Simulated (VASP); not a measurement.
# Cr (Im-3m) in VASP: notebook

Cr is run at these levels: PBE; tasks: single point.

Program: VASP 6.6.1. These are calculated values, not measurements. Logs are shortened: lines on timing, memory, paths and dates and some standing lists are left out, and cuts for length are marked.

## Step 1: The cell of the first run

The structure is cubic, space group Im-3m (No. 229). Conventional cell: a = 2.884 Å, b = 2.884 Å, c = 2.884 Å, α = 90.00°, β = 90.00°, γ = 90.00°. Cr (site symmetry m-3m) has 14 Cr at 2.50 to 2.88 Å within 3.3 Å.

## Step 2: Single point, PBE

INCAR reads:

```
SYSTEM = Cr
PREC     = Accurate       ! precision mode
ENCUT    = 520            ! plane-wave cutoff, eV
EDIFF    = 1E-7           ! SCF threshold, eV
ISMEAR   = 0              ! smearing method
SIGMA    = 0.15           ! smearing width, eV
LREAL    = .False.        ! projectors in reciprocal space
LASPH    = .True.         ! aspherical terms in the spheres
NELM     = 80             ! most SCF steps
ALGO     = Normal         ! electronic algorithm
ISIF     = 2              ! what is computed and relaxed
LWAVE    = .False.        ! write WAVECAR
LCHARG   = .False.        ! write CHGCAR
GGA      = PE             ! functional
NBANDS   = 12             ! bands
```

KPOINTS reads:

```
regular mesh
0
Gamma
  24 24 24
  0 0 0
```

POSCAR reads:

```
Cr
1.0
   -1.4419500000      1.4419500000      1.4419500000
    1.4419500000     -1.4419500000      1.4419500000
    1.4419500000      1.4419500000     -1.4419500000
Cr
1
Direct
    0.0000000000      0.0000000000      0.0000000000
```

Potentials or basis: VASP PAW PBE potentials, release 64 (Cr_pv).

The run is started by

```
cat potpaw_PBE.64/Cr_pv/POTCAR > POTCAR
mpirun -np 1 vasp_std > vasp.out
```

OUTCAR:

```text
SYSTEM = Cr
   PREC = Accurate
   ENCUT = 520
   EDIFF = 1E-7
   ISMEAR = 0
   LREAL = .False.
   LASPH = .True.
   NELM = 80
   ISIF = 2
   GGA = PE

 ion  position               nearest neighbor table
   1  0.000  0.000  0.000-

  LATTYP: Found a body centered cubic cell.
 ALAT       =     2.8839000000

  Lattice vectors:

 A1 = (  -1.4419500000,   1.4419500000,   1.4419500000)
 A2 = (   1.4419500000,  -1.4419500000,   1.4419500000)
 A3 = (   1.4419500000,   1.4419500000,  -1.4419500000)

Analysis of symmetry for initial positions (statically):
=====================================================================
 Subroutine PRICEL returns:
 Original cell was already a primitive cell.

 Routine SETGRP: Setting up the symmetry group for a
 body centered cubic supercell.

 Subroutine GETGRP returns: Found 48 space group operations
 (whereof 48 operations were pure point group operations)
 out of a pool of 48 trial point group operations.

The static configuration has the point symmetry O_h .

Analysis of symmetry for dynamics (positions and initial velocities):
=====================================================================
 Subroutine PRICEL returns:
 Original cell was already a primitive cell.

 Routine SETGRP: Setting up the symmetry group for a
 body centered cubic supercell.

 Subroutine GETGRP returns: Found 48 space group operations
 (whereof 48 operations were pure point group operations)
 out of a pool of 48 trial point group operations.

The dynamic configuration has the point symmetry O_h .

 Subroutine INISYM returns: Found 48 space group operations
 (whereof 48 operations are pure point group operations),
 and found     1 'primitive' translations

----------------------------------------------------------------------------------------

                                     Primitive cell

  volume of cell :      11.9925

  direct lattice vectors                    reciprocal lattice vectors
    -1.441950000  1.441950000  1.441950000     0.000000000  0.346752661  0.346752661
     1.441950000 -1.441950000  1.441950000     0.346752661  0.000000000  0.346752661
     1.441950000  1.441950000 -1.441950000     0.346752661  0.346752661  0.000000000

  length of vectors
     2.497530662  2.497530662  2.497530662     0.490382316  0.490382316  0.490382316

  position of ions in fractional coordinates (direct lattice)
     0.000000000  0.000000000  0.000000000

  ion indices of the primitive-cell ions
   primitive index   ion index
[... 81 lines left out ...]
   POTIM  = 0.5000    time-step for ionic-motion
   TEBEG  =    0.0;   TEEND  =   0.0 temperature during run
   PSTRESS=    0.0 pullay stress
   NELECT =      12.0000    total number of electrons
   NUPDOWN=      -1.0000    fix difference up-down
   EMIN   =  10.00;   EMAX   =-10.00  energy-range for DOS
   EFERMI =   0.00;   METHOD = LEGACY
   ISMEAR =     0;   SIGMA  =   0.15  broadening in eV -4-tet -1-fermi 0-gaus
   EFERMI_NEDOS =   21; number of points for ismear=-14 and -15
   IALGO  =     38    algorithm
   IMIX   =      4    mixing-type and parameters
     AMIX     =   0.40;   BMIX     =  1.00
     AMIX_MAG =   1.60;   BMIX_MAG =  1.00
  volume/ion in A,a.u.               =      11.99        80.93
  Fermi-wavevector in a.u.,A,eV,Ry     =   1.637439  3.094310 36.480015  2.681205
  Thomas-Fermi vector in A             =   2.728578
   LORBIT       =      0    0 simple, 1 ext, 2 COOP (PROOUT), +10 PAW based schemes
   GGA     = PE    functional components
   LHFCALC =     F    Hartree Fock is set to
   AEXX    =    0.0000 exact exchange contribution
   IVDW    =     0    specifies the selected vdW correction
   LEPSILON=     F    determine dielectric tensor
   LRPA    =     F    only Hartree local field effects (RPA)
 non-spin polarized calculation
 Gauss-broadening in eV      SIGMA  =   0.15
  energy-cutoff  :      520.00
  volume of cell :       11.99
 maximum number of plane-waves:       339
   NGX =  9   NGY =  9   NGZ =  9

 number of electron      11.9999992 magnetization

 Free energy of the ion-electron system (eV)
  ---------------------------------------------------
  ext. energy  EPLUGINS =         0.00000000
  ---------------------------------------------------
  free energy    TOTEN  =        -9.50651379 eV

  energy without entropy =       -9.49904659  energy(sigma->0) =       -9.50278019

 E-fermi :  10.4560     XC(G=0): -13.4578

 val. band max:       10.4519308802   @ k =  -0.1667   0.1667   0.1250
 cond. band min:      10.4618350233   @ k =  -0.2500   0.2500   0.1250
 fundamental gap:      0.0099041431
 Fermi energy:        10.4560054119

 k-point     1 :       0.0000    0.0000    0.0000
  band No.  band energies     occupation
      1     -32.3338      2.00000
      2     -32.3338      2.00000
      3     -32.3338      2.00000
      4       2.7263      2.00000
      5       9.5779      2.00000
      6       9.5779      2.00000
      7       9.5779      2.00000
      8      11.5339      0.00000
      9      11.5339      0.00000
     10      17.5269      0.00000
     11      32.4542      0.00000
     12      32.4542      0.00000
[... 331 lines left out ...]
 k-point    24 :       0.4583    0.0417    0.0000
  band No.  band energies     occupation
      1     -33.1378      2.00000
      2     -32.5943      2.00000
      3     -32.3441      2.00000
      4       6.2413      2.00000
      5       8.1267      2.00000
      6      11.0871      0.00000
      7      11.5193      0.00000
      8      12.0286      0.00000
      9      13.2875      0.00000
     10      17.5192      0.00000
     11      20.0029      0.00000
     12      27.2033      0.00000

 [... further k-points ...]

------------------------ aborting loop because EDIFF is reached ----------------------------------------

  FORCE on cell =-STRESS in cart. coord.  units (eV):
  Direction    XX          YY          ZZ          XY          YZ          ZX
  --------------------------------------------------------------------------------------
  -------------------------------------------------------------------------------------
  Total       -0.7012792     -0.7012792     -0.7012792      0.0000000     -0.0000000      0.0000000
  in kB      -93.6894989    -93.6894989    -93.6894989      0.0000000     -0.0000000      0.0000000
  external PRESSURE =     -93.6894989 kB  Pullay stress =       0.0000000 kB

 VOLUME and BASIS-vectors are now :
 -----------------------------------------------------------------------------
  energy-cutoff  :      520.00
  volume of cell :       11.99
      direct lattice vectors                 reciprocal lattice vectors
    -1.441950000  1.441950000  1.441950000     0.000000000  0.346752661  0.346752661
     1.441950000 -1.441950000  1.441950000     0.346752661  0.000000000  0.346752661
     1.441950000  1.441950000 -1.441950000     0.346752661  0.346752661  0.000000000

 POSITION                                       TOTAL-FORCE (eV/Angst)
 -----------------------------------------------------------------------------------
      0.00000      0.00000      0.00000        -0.000000     -0.000000     -0.000000
 -----------------------------------------------------------------------------------
    total drift:                                0.000000     -0.000000      0.000000

  FREE ENERGIE OF THE ION-ELECTRON SYSTEM (eV)
  ---------------------------------------------------
  free  energy   TOTEN  =        -9.5065137929 eV

  energy  without entropy=       -9.4990465948  energy(sigma->0) =       -9.50278019
```

It took 20 s on 1 thread of Intel Xeon 6975P-C (Granite Rapids), shared host; peak memory 0.16 GiB.

Results:

```yaml
Free_energy: -9.5065 eV
Pressure: -9.4 GPa
Band_gap_on_the_k_mesh: zero (band 6 reaches 12.76 eV, above the bottom of band 7 at 9.58 eV)
```

Caveat: the run has no spin polarisation. Spin polarisation is off, so any magnetic state and its effect on volume and gap are missing.

## Step 3: Single point, PBE

INCAR reads:

```
SYSTEM = Cr
  PREC = Accurate
  ENCUT = 520
  EDIFF = 1E-6
  ISMEAR = 0
  SIGMA = 0.15
  LREAL = .FALSE.
  LASPH = .TRUE.
  NELM = 80
  ALGO = Normal
  ISIF = 2
  LWAVE = .FALSE.
  LCHARG = .FALSE.
  GGA = PE
  NBANDS = 12
```

KPOINTS reads:

```
Automatic mesh
0
G
  26 26 26
  0 0 0
```

POSCAR is that of step 2.

Potentials or basis: VASP PAW PBE potentials, release 64 (Cr_pv).

The run is started by

```
cat potpaw_PBE.64/Cr_pv/POTCAR > POTCAR
mpirun -np 1 vasp_std > vasp.out
```

Wall time 26 s (1 thread of Intel Xeon 6975P-C (Granite Rapids), shared host); peak memory 0.18 GiB.

It converged, with:

```yaml
Free_energy: -9.5055 eV
Pressure: -9.3 GPa
Band_gap_on_the_k_mesh: zero (band 6 reaches 12.76 eV, above the bottom of band 7 at 9.58 eV)
```

Levels at points of the mesh, in eV from the Fermi level:
```tsv
k point	band 3	band 4	band 5	band 6	band 7	band 8	band 9	band 10
(0.00, 0.00, 0.00)	-42.77	-7.72	-0.86	-0.86	-0.86	1.09	1.09	7.09
(0.50, 0.00, 0.00)	-42.78	-4.24	-2.33	1.03	1.08	1.41	2.69	7.08
(0.50, 0.50, 0.50)	-43.34	-4.08	-4.08	2.32	2.32	2.32	7.08	10.28
```

Caveat: the run has no spin polarisation.
